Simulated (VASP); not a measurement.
# Bi (P6_3/mmc) in VASP: relaxation of cell and atoms with PBEsol

Aim: the relaxation of cell and atoms of Bi with PBEsol.

All numbers are computed with VASP 6.6.1; they aren't measurements. Logs are shortened: lines on timing, memory, paths and dates and some standing lists are left out, and cuts for length are marked.

### 1 The cell of the first run

The structure is hexagonal, space group P6_3/mmc (No. 194). Conventional cell: a = 2.666 Å, b = 2.666 Å, c = 4.229 Å, α = 90.00°, β = 90.00°, γ = 120.00°. Bi (site symmetry -6m2) has 12 Bi at 2.62 to 2.67 Å within 3.5 Å.

This isn't the form of Bi at room conditions, which is rhombohedral.

### 2 Relaxation of cell and atoms, PBEsol, target pressure 360 GPa, at which the enthalpy is minimised

Contents of INCAR:

```
SYSTEM = Bi
ALGO = Normal
EDIFF = 1E-6
EDIFFG = -0.005
ENCUT = 600
GGA = PS
IBRION = 2
ISIF = 3
ISMEAR = -1
LASPH = .True.
LCHARG = .False.
LREAL = .False.
LWAVE = .False.
NELM = 60
NSW = 32
PREC = Accurate
PSTRESS = 3600.0
SIGMA = 0.08
```

Contents of KPOINTS:

```
k-points
0
Gamma
  16 16 9
  0 0 0
```

Contents of POSCAR:

```
Bi
1.0
    2.6655963540      0.0000000000      0.0000000000
   -1.3327981770      2.3084741588      0.0000000000
    0.0000000000      0.0000000000      4.2293517835
Bi
2
Direct
    0.3333333333      0.6666666667      0.2500000000
    0.6666666667      0.3333333333      0.7500000000
```

Potentials or basis: VASP PAW PBE potentials, release 64 (Bi_d).

Command:

```
$ cat potpaw_PBE.64/Bi_d/POTCAR > POTCAR
$ mpirun -np 1 vasp_std > vasp.out
```

OUTCAR:

```text
SYSTEM = Bi
   EDIFF = 1E-6
   EDIFFG = -0.005
   ENCUT = 600
   GGA = PS
   IBRION = 2
   ISIF = 3
   ISMEAR = -1
   LASPH = .True.
   LREAL = .False.
   NELM = 60
   NSW = 32
   PREC = Accurate
   PSTRESS = 3600.0

 ion  position               nearest neighbor table
   1  0.333  0.667  0.250-   2 2.62   2 2.62   2 2.62   2 2.62   2 2.62   2 2.62   2 3.73   2 3.73
                             2 3.73   2 3.73   2 3.73   2 3.73
   2  0.667  0.333  0.750-   1 2.62   1 2.62   1 2.62   1 2.62   1 2.62   1 2.62   1 3.73   1 3.73
                             1 3.73   1 3.73   1 3.73   1 3.73

  LATTYP: Found a hexagonal cell.
 ALAT       =     2.6655963540
 C/A-ratio  =     1.5866437456

  Lattice vectors:

 A1 = (   2.6655963540,   0.0000000000,   0.0000000000)
 A2 = (  -1.3327981770,   2.3084741588,   0.0000000000)
 A3 = (   0.0000000000,   0.0000000000,   4.2293517835)

Analysis of symmetry for initial positions (statically):
=====================================================================
 Subroutine PRICEL returns:
 Original cell was already a primitive cell.

 Routine SETGRP: Setting up the symmetry group for a
 hexagonal supercell.

 Subroutine GETGRP returns: Found 24 space group operations
 (whereof 12 operations were pure point group operations)
 out of a pool of 24 trial point group operations.

The static configuration has the point symmetry D_3d.
 The point group associated with its full space group is D_6h.

Analysis of symmetry for dynamics (positions and initial velocities):
=====================================================================
 Subroutine PRICEL returns:
 Original cell was already a primitive cell.

 Routine SETGRP: Setting up the symmetry group for a
 hexagonal supercell.

 Subroutine GETGRP returns: Found 24 space group operations
 (whereof 12 operations were pure point group operations)
 out of a pool of 24 trial point group operations.

The dynamic configuration has the point symmetry D_3d.
 The point group associated with its full space group is D_6h.

 Subroutine INISYM returns: Found 24 space group operations
 (whereof 12 operations are pure point group operations),
 and found     1 'primitive' translations

----------------------------------------------------------------------------------------

                                     Primitive cell

  volume of cell :      26.0251

  direct lattice vectors                    reciprocal lattice vectors
     2.665596354  0.000000000  0.000000000     0.375150573  0.216593284  0.000000000
    -1.332798177  2.308474159  0.000000000     0.000000000  0.433186569  0.000000000
     0.000000000  0.000000000  4.229351784     0.000000000  0.000000000  0.236442853

  length of vectors
     2.665596354  2.665596354  4.229351784     0.433186569  0.433186569  0.236442853

  position of ions in fractional coordinates (direct lattice)
     0.333333333  0.666666667  0.250000000
     0.666666667  0.333333333  0.750000000

  ion indices of the primitive-cell ions
   primitive index   ion index
                 1           1
                 2           2

----------------------------------------------------------------------------------------

 KPOINTS: k-points

Automatic generation of k-mesh.
 Grid dimensions read from file:
 generate k-points for:   16   16    9

 Generating k-lattice:

  Cartesian coordinates                     Fractional coordinates (reciprocal lattice)
     0.023446911  0.013537080  0.000000000     0.062500000  0.000000000  0.000000000
     0.000000000  0.027074161  0.000000000     0.000000000  0.062500000  0.000000000
     0.000000000  0.000000000  0.026271428     0.000000000  0.000000000  0.111111111

  Length of vectors
     0.027074161  0.027074161  0.026271428

  Shift w.r.t. Gamma in fractional coordinates (k-lattice)
     0.000000000  0.000000000  0.000000000

 Subroutine IBZKPT returns following result:
 ===========================================

 Found    150 irreducible k-points:

 Following reciprocal coordinates:
            Coordinates               Weight
  0.000000  0.000000  0.000000      1.000000
  0.062500 -0.000000  0.000000      6.000000
  0.125000 -0.000000  0.000000      6.000000
  0.187500 -0.000000  0.000000      6.000000
  0.250000 -0.000000  0.000000      6.000000
  0.312500 -0.000000  0.000000      6.000000
[... 16 lines left out ...]
  0.187500  0.187500  0.000000      6.000000
  0.250000  0.187500  0.000000     12.000000
 [... further k-points ...]
   k-points           NKPTS =    150   k-points in BZ     NKDIM =    150   number of bands    NBANDS=     19
   number of dos      NEDOS =    301   number of ions     NIONS =      2
   total plane-waves  NPLWV =  20736
   dimension x,y,z NGX =    24 NGY =   24 NGZ =   36
   dimension x,y,z NGXF=    48 NGYF=   48 NGZF=   72
   ions per type =               2
   NGX,Y,Z   is equivalent  to a cutoff of  14.97, 14.97, 14.15 a.u.
   NGXF,Y,Z  is equivalent  to a cutoff of  29.94, 29.94, 28.30 a.u.
 SYSTEM =  Bi
   PREC   = accura    normal or accurate (medium, high low for compatibility)
   ISTART =      0    job   : 0-new  1-cont  2-samecut
   ICHARG =      2    charge: 1-file 2-atom 10-const
   ISPIN  =      1    spin polarized calculation?
   LNONCOLLINEAR =      F non collinear calculations
   LSORBIT =      F    spin-orbit coupling
   LASPH  =      T    aspherical Exc in radial PAW
   ENCUT  =  600.0 eV  44.10 Ry    6.64 a.u.   5.32  5.32  8.45*2*pi/ulx,y,z
   NELM   =     60;   NELMIN=  2; NELMDL= -5     # of ELM steps
   EDIFF  = 0.1E-05   stopping-criterion for ELM
   LREAL  =      F    real-space projection
   EDIFFG = -.5E-02   stopping-criterion for IOM
   NSW    =     32    number of steps for IOM
   IBRION =      2    ionic relax: 0-MD 1-quasi-New 2-CG
   NFREE  =      1    steps in history (QN), initial steepest desc. (CG)
   ISIF   =      3    stress and relaxation
   ISYM   =      2    0-nonsym 1-usesym 2-fastsym
   POTIM  = 0.5000    time-step for ionic-motion
   TEBEG  =    0.0;   TEEND  =   0.0 temperature during run
   PSTRESS= 3600.0 pullay stress
   NELECT =      30.0000    total number of electrons
   NUPDOWN=      -1.0000    fix difference up-down
   EMIN   =  10.00;   EMAX   =-10.00  energy-range for DOS
   EFERMI =   0.00;   METHOD = LEGACY
   ISMEAR =    -1;   SIGMA  =   0.08  broadening in eV -4-tet -1-fermi 0-gaus
   EFERMI_NEDOS =   21; number of points for ismear=-14 and -15
   IALGO  =     38    algorithm
   IMIX   =      4    mixing-type and parameters
     AMIX     =   0.40;   BMIX     =  1.00
     AMIX_MAG =   1.60;   BMIX_MAG =  1.00
  volume/ion in A,a.u.               =      13.01        87.81
  Fermi-wavevector in a.u.,A,eV,Ry     =   1.716528  3.243767 40.089127  2.946468
  Thomas-Fermi vector in A             =   2.793697
   LORBIT       =      0    0 simple, 1 ext, 2 COOP (PROOUT), +10 PAW based schemes
   GGA     = PS    functional components
   LHFCALC =     F    Hartree Fock is set to
   AEXX    =    0.0000 exact exchange contribution
   IVDW    =     0    specifies the selected vdW correction
   LEPSILON=     F    determine dielectric tensor
   LRPA    =     F    only Hartree local field effects (RPA)
 conjugate gradient relaxation of ions
 non-spin polarized calculation
  energy-cutoff  :      600.00
  volume of cell :       26.03
 maximum number of plane-waves:       883
 NGX is ok and might be reduce to    24

--------------------------------------- Ionic step        1  -------------------------------------------

 number of electron      30.0000002 magnetization

 Free energy of the ion-electron system (eV)
  ---------------------------------------------------
  ext. energy  EPLUGINS =         0.00000000
  ---------------------------------------------------
  free energy    TOTEN  =         8.89578046 eV

  energy without entropy =        8.90994432  energy(sigma->0) =        8.90286239

------------------------ aborting loop because EDIFF is reached ----------------------------------------

  FORCE on cell =-STRESS in cart. coord.  units (eV):
  Direction    XX          YY          ZZ          XY          YZ          ZX
  --------------------------------------------------------------------------------------
  -------------------------------------------------------------------------------------
  Total       58.5521161     58.5521161     58.5073183      0.0000000     -0.0000000      0.0000000
  in kB     3604.6239572   3604.6239572   3601.8660883      0.0000000     -0.0000000      0.0000000
  external PRESSURE =       3.7046675 kB  Pullay stress =    3600.0000000 kB

 VOLUME and BASIS-vectors are now :
 -----------------------------------------------------------------------------
  energy-cutoff  :      600.00
  volume of cell :       26.03
      direct lattice vectors                 reciprocal lattice vectors
     2.665596354  0.000000000  0.000000000     0.375150573  0.216593284  0.000000000
    -1.332798177  2.308474159  0.000000000     0.000000000  0.433186569  0.000000000
     0.000000000  0.000000000  4.229351784     0.000000000  0.000000000  0.236442853
[... 122 lines left out ...]
  FREE ENERGIE OF THE ION-ELECTRON SYSTEM (eV)
  ---------------------------------------------------
  free  energy   TOTEN  =         8.8808925114 eV

  energy  without entropy=        8.8949484272  energy(sigma->0) =        8.88792047

  enthalpy is  TOTEN    =        67.3727885318 eV   P V=       58.4918960204

--------------------------------------- Ionic step        5  -------------------------------------------

 number of electron      30.0000002 magnetization

 Free energy of the ion-electron system (eV)
  ---------------------------------------------------
  ext. energy  EPLUGINS =         0.00000000
  ---------------------------------------------------
  free energy    TOTEN  =         8.87848221 eV

  energy without entropy =        8.89260738  energy(sigma->0) =        8.88554480

 E-fermi :  25.0774     XC(G=0): -15.3261

 val. band max:       25.0123133523   @ k =   0.2500   0.2500   0.2222
 cond. band min:      25.0945819564   @ k =   0.2500   0.0625   0.1111
 fundamental gap:      0.0822686040
 Fermi energy:        25.0774453424

 k-point     1 :       0.0000    0.0000    0.0000
  band No.  band energies     occupation
      1      -2.0881      2.00000
      2      -1.1420      2.00000
      3      -1.0603      2.00000
      4      -1.0603      2.00000
      5      -0.8561      2.00000
      6      -0.8561      2.00000
[... 11 lines left out ...]
     18      32.6679      0.00000
     19      36.1431      0.00000
[... 485 lines left out ...]
 k-point    24 :       0.2500    0.1875    0.0000
  band No.  band energies     occupation
      1      -1.7721      2.00000
      2      -1.7536      2.00000
      3      -1.4906      2.00000
      4      -1.1887      2.00000
      5      -0.5713      2.00000
      6      -0.4814      2.00000
[... 11 lines left out ...]
     18      28.7503      0.00000
     19      29.2006      0.00000

 [... further k-points ...]

------------------------ aborting loop because EDIFF is reached ----------------------------------------

  FORCE on cell =-STRESS in cart. coord.  units (eV):
  Direction    XX          YY          ZZ          XY          YZ          ZX
  --------------------------------------------------------------------------------------
  -------------------------------------------------------------------------------------
  Total       58.4930734     58.4930734     58.5028449      0.0000000      0.0000000      0.0000000
  in kB     3599.9250794   3599.9250794   3600.5264629      0.0000000      0.0000000      0.0000000
  external PRESSURE =       0.1255406 kB  Pullay stress =    3600.0000000 kB

 VOLUME and BASIS-vectors are now :
 -----------------------------------------------------------------------------
  energy-cutoff  :      600.00
  volume of cell :       26.03
      direct lattice vectors                 reciprocal lattice vectors
     2.666161760 -0.000000000  0.000000000     0.375071016  0.216547352  0.000000000
    -1.333080880  2.308963815  0.000000000     0.000000000  0.433094704  0.000000000
    -0.000000000 -0.000000000  4.228807720    -0.000000000 -0.000000000  0.236473272

 POSITION                                       TOTAL-FORCE (eV/Angst)
 -----------------------------------------------------------------------------------
     -0.00000      1.53931      1.05720         0.000000     -0.000000      0.000000
      1.33308      0.76965      3.17161        -0.000000      0.000000      0.000000
 -----------------------------------------------------------------------------------
    total drift:                               -0.000000      0.000000      0.000000

  FREE ENERGIE OF THE ION-ELECTRON SYSTEM (eV)
  ---------------------------------------------------
  free  energy   TOTEN  =         8.8784822147 eV

  energy  without entropy=        8.8926073811  energy(sigma->0) =        8.88554480

  enthalpy is  TOTEN    =        67.3727729093 eV   P V=       58.4942906946

 reached required accuracy - stopping structural energy minimisation
```

It took 2.8 min on 1 thread of Intel Xeon 8481C, shared host; peak memory 0.22 GiB.

What came out:

```yaml
Free_energy: 8.8785 eV
Relaxed_volume: 13.02 Å³/atom
Relaxed_cell: a = 2.666 Å, b = 2.666 Å, c = 4.229 Å, α = 90.00°, β = 90.00°, γ = 120.00°
Space_group_after_relaxing_to_0.1_Å: P6_3/mmc (No. 194)
Energy_change_on_relaxing_the_run_minimises_the_enthalpy: -8.6 meV/atom
Ionic_steps: 5
Pressure_after_relaxing: 360.0 GPa
Band_gap_on_the_k_mesh: zero (bands 15 and 16 overlap by 13.19 eV)
```

Step by step:
| step | energy change (eV) | largest force (eV/Å) | pressure (GPa) | volume (Å³) |
| --- | --- | --- | --- | --- |
| 1 | 0.0000 | 0.0000 | 360.37 | 26.03 |
| 2 | -0.2533 | 0.0000 | 354.86 | 26.14 |
| 3 | -0.0184 | 0.0000 | 359.97 | 26.03 |
| 4 | -0.0149 | 0.0000 | 360.06 | 26.03 |
| 5 | -0.0173 | 0.0000 | 360.01 | 26.03 |

Final structure:
```yaml
crystal:
  lattice:
    - [2.66616, 0.00000, 0.00000]
    - [-1.33308, 2.30896, 0.00000]
    - [0.00000, 0.00000, 4.22881]
  atoms:
    - { symbol: Bi, position: [0.33333, 0.66667, 0.25000] }
    - { symbol: Bi, position: [0.66667, 0.33333, 0.75000] }
```

Caveat: the cell is relaxed towards a set pressure, so the run minimises the enthalpy, not the energy; the PAW data sets were made with another functional, which shifts forces and pressure a little; spin-orbit coupling is left out, which moves the levels of the heavy elements.

The gap in the log of VASP goes by the Fermi energy; the results here count the filled bands.